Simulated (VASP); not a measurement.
Input of a VASP 6.6.1 run:

Contents of INCAR:

```
SYSTEM = H12CO5
ALGO     = Normal         ! electronic algorithm
EDIFF    = 1E-6           ! SCF threshold, eV
ENCUT    = 520            ! plane-wave cutoff, eV
GGA      = PS             ! functional
GGA_COMPAT= .False.      
ISIF     = 2              ! what is computed and relaxed
ISMEAR   = -1             ! smearing method
LASPH    = .True.         ! aspherical terms in the spheres
LCHARG   = .False.        ! write CHGCAR
LREAL    = .False.        ! projectors in reciprocal space
LWAVE    = .False.        ! write WAVECAR
NBANDS   = 38             ! bands
NELM     = 120            ! most SCF steps
PREC     = Accurate       ! precision mode
SIGMA    = 0.05           ! smearing width, eV
```

The input KPOINTS:

```
k-points
0
Gamma
  1 1 1
  0 0 0
```

POSCAR

```
H12CO5
1.0
    5.7184790000      0.0000000000      0.0000000000
    0.0000000000      5.7184790000      0.0000000000
    0.0000000000      0.0000000000      5.7184790000
O H C
5 12 1
Direct
    0.8883830823      0.1564052259      0.5283747654
    0.5143325699      0.0715574893      0.1582064042
   -0.0164379374      0.5228138461      0.1354031378
    0.1708671134      0.9877976294      0.8871939549
    0.4803550035      0.8294688150      0.5541158759
    0.7404591326      0.0675529280      0.5170605680
    0.8866343655      0.2930499526      0.4235741707
    0.6150061931      0.0739532313      0.0227857792
    0.3646074419      0.0565709868      0.0736559494
   -0.0170325011      0.6686568229      0.0333305412
    0.0883976316      0.4194821735      0.0503280680
    0.0532659121      1.0844841784      0.8053889854
    0.2821204729      0.9426807373      0.7641192702
    0.6500155024      0.5611632044      0.7254726300
    0.4730453675      0.8921253361      0.3852422996
    0.4816315667      0.4648438859      0.4764029036
    0.7415258498      0.6203397792      0.4225249406
    0.5893175441      0.6108617344      0.5484675208
```

Potentials or basis: VASP PAW PBE potentials, release 64 (O, H, C).

Run with:

```bash
$ cat potpaw_PBE.64/O/POTCAR potpaw_PBE.64/H/POTCAR potpaw_PBE.64/C/POTCAR > POTCAR
$ mpirun -np 1 vasp_gam > vasp.out
```

Task: Estimate the pressure.

Result: -0.7 GPa.

Task: Estimate the largest force.

Result: 1.772 eV/Å.

Forces in eV/Å, atoms in the order of the input:
```
O    0.263  0.000  0.389
O    0.223  0.074  0.500
O   -0.136  1.202 -0.983
O   -0.722  0.195  0.466
O   -0.766  1.157 -0.798
H    0.178  0.404 -0.205
H   -0.271 -0.363  0.062
H    0.903  0.017 -0.080
H   -1.116 -0.043 -0.098
H    0.188 -1.053  1.020
H    0.155 -0.201 -0.005
H    0.049 -0.099 -0.470
H    0.244 -0.488 -0.732
H   -0.047  0.135 -0.213
H    0.063 -0.160  0.863
H   -0.315  0.287  0.247
H   -0.208 -0.089  0.714
C    1.315 -0.976 -0.677
```

Caveat: the k points lie up to 1.10 Å⁻¹ apart, too coarse for converged energies, forces and pressures; the PAW data sets were made with another functional, which shifts forces and pressure a little.

Cost: the PBEsol single point behind this (18 atoms in its input) took 23 s of wall time on one MPI rank of AMD EPYC 7R43 (Zen 3). The host was shared with other jobs, which can slow a run.
